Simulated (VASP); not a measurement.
# PbSeS: relaxation of cell and atoms with r2SCAN

PbSeS, a slab with vacuum:

```xyz
3
Lattice="3.9321 0.0000 0.0000 -1.9660 3.4053 0.0000 0.0000 0.0000 30.1316" Properties=species:S:1:pos:R:3 pbc="T T T"
Pb    0.0000    0.0000    9.0544
S     0.0000    2.2702   10.5799
Se    1.9660    1.1351    7.3657
```

| Item | Value |
| --- | --- |
| Program | VASP 6.6.1 |
| Task | relaxation of cell and atoms |
| Functional | r2SCAN |
| Potentials or basis | VASP PAW PBE potentials, release 64 (Pb_d, S, Se) |
| Cutoff | 550 eV |
| k mesh | 12 × 12 × 1 |
| Occupations | fermi-dirac, width 0.02 eV |
| Spin | no spin polarisation |
| Dipole correction | yes |
| Further INCAR settings | ALGO = Normal; EDIFF = 1e-07; IBRION = 2; EDIFFG = -0.005; NSW = 80; ISIF = 3 |

The relaxed cell is a = 3.895 Å, b = 3.895 Å, c = 30.132 Å, α = 90.00°, β = 90.00°, γ = 120.00°. The space group after relaxing (to 0.1 Å) is P3m1 (No. 156). The energy gained by relaxing is 4.3 meV/atom. The ionic steps are 8. The band gap on the k mesh is 0.44 eV (least direct gap 0.77 eV).

Forces in eV/Å, atoms in the order of the input:
```
Pb   0.000  0.000  0.001
S    0.000  0.000 -0.003
Se   0.000  0.000  0.002
```

Step by step:
```csv
step,energy change (eV),largest force (eV/Å),pressure (GPa),volume (Å³)
1,0.0000,0.2635,-0.33,403.46
2,-0.0118,0.0049,0.06,392.39
3,-0.0125,0.0535,-0.01,394.34
4,-0.0125,0.0493,-0.01,394.16
5,-0.0127,0.0311,0.00,394.58
6,-0.0129,0.0202,0.00,395.50
7,-0.0129,0.0079,-0.01,395.93
8,-0.0129,0.0028,0.00,395.79
```

Final structure:
```
Pb S Se
1.0
     3.89453    0.00000    0.00000
    -1.94727    3.37276    0.00000
     0.00000    0.00000   30.13158
Pb S Se
1 1 1
Direct
  0.00000 0.00000 0.30043
  0.33333 0.66667 0.35057
  0.66667 0.33333 0.24508
```

Levels at points of the mesh, in eV from the valence-band top:
```
           k point  band 11  band 12  band 13  band 14  band 15  band 16
(0.00, 0.00, 0.00)    -0.88     0.00     0.00     1.00     3.70     5.28
(0.50, 0.00, 0.00)    -2.19    -0.64    -0.33     0.44     4.60     6.13
```

It took 98 min on 1 thread of Intel(R) Xeon(R) 6975P-C (Granite Rapids), on a shared host, peak memory 0.78 GiB.

Caveat: the relaxation moved the vacuum too, so the length across it says nothing of the material; the PAW data sets were made with another functional, which shifts forces and pressure a little; spin-orbit coupling is left out, which moves the levels of the heavy elements.
